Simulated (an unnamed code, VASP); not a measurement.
TiO2: VASP beside the unnamed code

File INCAR:

```
ALGO = Normal ; EDIFF = 1E-7
EDIFFG = -0.001 ; ENCUT = 600
GGA = PE ; GGA_COMPAT = F
IBRION = 2 ; ISIF = 3
ISMEAR = 0 ; LASPH = T
LCHARG = F ; LREAL = F
LWAVE = F ; NELM = 120
NELMIN = 4 ; NSW = 80
PREC = Accurate ; SIGMA = 0.01
```

File KPOINTS:

```
k-points
0
Gamma
  6 6 12
```

POSCAR

```
TiO2
1.0
    4.6432751311      0.0000000000      0.0000000000
    0.0000000000      4.6432751311      0.0000000000
    0.0000000000      0.0000000000      2.9638823506
Ti O
2 4
Direct
    0.0000000000      0.0000000000      0.0000000000
    0.5000000000      0.5000000000      0.5000000000
    0.3051282550      0.3051282550      0.0000000000
    0.1948717450      0.8051282550      0.5000000000
    0.6948717450      0.6948717450      0.0000000000
    0.8051282550      0.1948717450      0.5000000000
```

Input for the unnamed code:

```yaml
crystal:
  lattice:
    - [4.6432751311, 0.0, 0.0]
    - [0.0, 4.6432751311, 0.0]
    - [0.0, 0.0, 2.9638823506]
  atoms:
    - { symbol: Ti, position: [0.0, 0.0, 0.0] }
    - { symbol: Ti, position: [0.5, 0.5, 0.5] }
    - { symbol: O, position: [0.305128255, 0.305128255, 0.0] }
    - { symbol: O, position: [0.194871745, 0.805128255, 0.5] }
    - { symbol: O, position: [0.694871745, 0.694871745, 0.0] }
    - { symbol: O, position: [0.805128255, 0.194871745, 0.5] }
basis:
  ecutwfc: 420
kpoints:
  mp_grid: { grid: [6, 6, 12] }
hamiltonian:
  xc: pbe
scf:
  occupations: { method: fixed }
output:
  forces: true
  stress: true
  eigenvalues: true
relax:
  adjacent_minimum: "off"
  f_tol: 0.001
  max_steps: 60
  cell: { stress_tol: 0.01 }
```

Alike in both runs: task relaxation of cell and atoms; functional PBE; k mesh 6 × 6 × 12; no spin polarisation.

|  | VASP | unnamed code |
| --- | --- | --- |
| version | VASP 6.6.1 | unnamed code |
| potentials or method | VASP PAW PBE potentials, release 64 (Ti_sv, O) | scalar-relativistic, plane waves, PAW |
| plane-wave cutoff (eV) | 600 | 420 |
| occupations | gaussian, width 0.01 eV | fixed |
| valence electrons in the cell | 48 | 48 |

The unnamed code gave:

```
gap on the k mesh at the Fermi level, each at its own relaxed structure (eV)  : 1.86
relaxed volume (Å³/atom)                                                      : 10.65
relaxed length of the cell vector where the two differ most in proportion (Å) : 2.964
```

Problem. Which values does VASP return?

Solution. gap on the k mesh at the Fermi level, each at its own relaxed structure (eV): 1.82; relaxed volume (Å³/atom): 10.67; relaxed length of the cell vector where the two differ most in proportion (Å): 2.967.

How long it took:

- unnamed code: 22 s of wall time on 1 thread of an Arm Neoverse V1, started by `dft run input.yaml --threads 1 --pin off --max-ram 3072MiB --backend cpu --events-out ev --progress --plain --runs-dir out`.

Each run was timed once on a host shared with other jobs, which can slow it. The unnamed code's time covers its whole relaxation, of 3 steps. The unnamed code was a development build. These times show the scale of the cost.
